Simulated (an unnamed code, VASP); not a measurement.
**ScSi3C4: VASP beside the unnamed code**

```
Sc Si C
1.0
     4.54582    0.00000    0.00000
     0.00000    4.54582    0.00000
     0.00000    0.00000    4.54582
Sc Si C
1 3 4
Direct
  0.00000 0.00000 0.00000
  0.00000 0.50000 0.50000
  0.50000 0.00000 0.50000
  0.50000 0.50000 0.00000
  0.27108 0.27108 0.27108
  0.72892 0.72892 0.27108
  0.27108 0.72892 0.72892
  0.72892 0.27108 0.72892
```

Change from the starting cell: species swapped into the Zn3CdS4 type (P-43m, No. 215).

Alike in both runs: functional PBE; k mesh 8 × 8 × 8; occupations gaussian, width 0.1 eV; no spin polarisation.

The unnamed code relaxed the structure, and its values are those at the end. VASP's run is a single point on that final structure, the one shown.

|  | VASP | unnamed code |
| --- | --- | --- |
| version | VASP 6.6.1 | unnamed code |
| potentials or method | VASP PAW PBE potentials, release 64 (Sc_sv, Si, C) | scalar-relativistic, plane waves, PAW |
| plane-wave cutoff (eV) | 520 | 420 |
| valence electrons in the cell | 39 | 39 |

|  | VASP | unnamed code | unnamed code less VASP |
| --- | --- | --- | --- |
| gap on the k mesh at the Fermi level (eV) | none | none | - |
| pressure (GPa) | 0.1 | 0.0 | -0.15 |
| rms of the force components (eV/Å) | 0.015 | 0.000 | -0.0144 |

A gap of «none» marks a metal or a gap that the smearing closes.

How long it took:

|  | VASP | unnamed code |
| --- | --- | --- |
| wall time | not given | 25 s |
| run on | 1 core | 1 thread |
| processor | Intel Xeon 6975P-C (Granite Rapids) | Arm Neoverse V2 |
| launch command | `mpirun -np 1 vasp_std > vasp.out` | `dft run input.yaml --threads 1 --pin off --max-ram 2048MiB --backend cpu --events-out ev --progress --plain --runs-dir out` |

Each time is that of a single run on a host shared with other jobs, which can slow it. The unnamed code's time covers its whole relaxation, of 3 steps. The unnamed code was a development build. These times show the scale of the cost.
